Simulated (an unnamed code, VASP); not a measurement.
## ZnCu4: VASP beside the unnamed code

The input INCAR:

```
  ALGO = Normal
  DIPOL = 0.5 0.5 0.500
  EDIFF = 1E-6
  ENCUT = 520
  GGA = CA
  IDIPOL = 3
  ISIF = 2
  ISMEAR = -1
  LASPH = True
  LCHARG = False
  LDIPOL = True
  LREAL = False
  LWAVE = False
  NBANDS = 36
  NELM = 100
  PREC = Accurate
  SIGMA = 0.1
```

Contents of KPOINTS:

```
k-points
0
Gamma
  13 13 1
```

The input POSCAR:

```
ZnCu4
1.0
    2.4876687211      0.0000000000      0.0000000000
    0.0000000000      2.4876687211      0.0000000000
    0.0000000000      0.0000000000     23.0362000000
Zn Cu
1 4
Direct
    0.0000000000      0.0000000000      0.3493743142
    0.5000000000      0.5000000000      0.4233152411
    0.0000000000      0.0000000000      0.4999999994
    0.5000000000      0.5000000000      0.5766847585
    0.0000000000      0.0000000000      0.6506256868
```

Input for the unnamed code:

```yaml
crystal:
  lattice:
    - [2.4876687211, 0.0, 0.0]
    - [0.0, 2.4876687211, 0.0]
    - [0.0, 0.0, 23.0362]
  atoms:
    - { symbol: Zn, position: [0.0, 0.0, 0.3493743142] }
    - { symbol: Cu, position: [0.5, 0.5, 0.4233152411] }
    - { symbol: Cu, position: [0.0, 0.0, 0.4999999994] }
    - { symbol: Cu, position: [0.5, 0.5, 0.5766847585] }
    - { symbol: Cu, position: [0.0, 0.0, 0.6506256868] }
kpoints:
  mp_grid: { grid: [13, 13, 1] }
scf:
  occupations: { method: fermi_dirac, width: 0.1 }
hamiltonian:
  xc: lda
  pseudopotentials: { kind: paw }
output:
  forces: true
  stress: true
  eigenvalues: true
efield:
  axis: 3
  amplitude: 0
  dipole_correction: true
```

Alike in both runs: task single point; functional LDA; k mesh 13 × 13 × 1; occupations fermi-dirac, width 0.1 eV; no spin polarisation.

```csv
,VASP,unnamed code
version,VASP 6.6.1,unnamed code
potentials or method,"VASP PAW LDA potentials, release 64 (Zn, Cu)","PAW with the unnamed code's default frozen-core files, scalar-relativistic"
plane-wave cutoff (eV),520,420
valence electrons in the cell,56,88
```

```tsv
	VASP	unnamed code	unnamed code less VASP
rms of the force components (eV/Å)	0.233	0.217	-0.0160
```

LDA's correlation is that of Perdew and Zunger in VASP and of Perdew and Wang (1992) in the unnamed code. Atom by atom the forces differ by 0.020 eV/Å (rms over components). VASP's potentials hold 56 valence electrons a cell and the unnamed code's 88, so a difference there can come from the potentials and not from the codes.

How long it took:

- unnamed code: 8.7 s of wall time on 2 threads of an Intel Xeon Platinum 8488C (Sapphire Rapids), started by `dft run input.yaml --threads 2 --pin off --max-ram 4096MiB --backend cpu --events-out ev --progress --plain --runs-dir out`.

Each time is that of a single run on a shared host, so it is rough. A run may also have computed things that aren't shown. The unnamed code was a development build. These times show the scale of the cost.
